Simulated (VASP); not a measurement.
Write the native input for VASP 6.6.1 that does the following.

```yaml
Task: single point
Functional: PBE
Dispersion: D3(BJ)
Potentials_or_basis: VASP PAW PBE potentials, release 64 (Ga_d, P)
Cutoff: 400 eV
k_mesh: 9 × 9 × 1
Occupations: gaussian, width 0.05 eV
Spin: no spin polarisation
Dipole_correction: yes
Further_INCAR_settings: ALGO = Normal; EDIFF = 1e-06; NBANDS = 26; NELMDL = -8
```

The structure of GaP lies in POSCAR:

```
GaP
1.0
    3.8810979877      0.0000000000      0.0000000000
   -1.9405489939      3.3611294519      0.0000000000
    0.0000000000      0.0000000000     18.2908083458
Ga P
2 2
Direct
    0.3333333333      0.6666666667      0.2676428554
    0.6666666667      0.3333333333      0.4729593237
    0.6666666667      0.3333333333      0.2460252119
    0.3333333333      0.6666666667      0.4513416803
```

One way to write it, as run:

INCAR

```
SYSTEM = GaP
PREC     = Accurate       ! precision mode
ENCUT    = 400            ! plane-wave cutoff, eV
EDIFF    = 1E-6           ! SCF threshold, eV
ISMEAR   = 0              ! smearing method
SIGMA    = 0.05           ! smearing width, eV
LREAL    = .FALSE.        ! projectors in reciprocal space
LASPH    = .TRUE.         ! aspherical terms in the spheres
NELM     = 120            ! most SCF steps
ALGO     = Normal         ! electronic algorithm
ISIF     = 2              ! what is computed and relaxed
LWAVE    = .FALSE.        ! write WAVECAR
LCHARG   = .FALSE.        ! write CHGCAR
LDIPOL   = .TRUE.       
IDIPOL   = 3            
DIPOL    = 0.5 0.5 0.359
GGA      = PE             ! functional
IVDW     = 12             ! dispersion correction
NBANDS   = 26             ! bands
GGA_COMPAT= .FALSE.      
NELMDL   = -8
```

KPOINTS

```
regular mesh
0
G
  9 9 1
  0 0 0
```

Potentials or basis: VASP PAW PBE potentials, release 64 (Ga_d, P).

Launch:

```bash
$ cat potpaw_PBE.64/Ga_d/POTCAR potpaw_PBE.64/P/POTCAR > POTCAR
$ mpirun -np 1 vasp_std > vasp.out
```

It gave:

The largest force is 0.226 eV/Å. The band gap on the k mesh is 0.89 eV, indirect (least direct gap 1.13 eV) and the dispersion energy per atom is -0.187 eV.

It took 110 s on 1 thread of Intel(R) Xeon(R) 6975P-C (Granite Rapids) (shared host), peak memory 0.3 GiB.
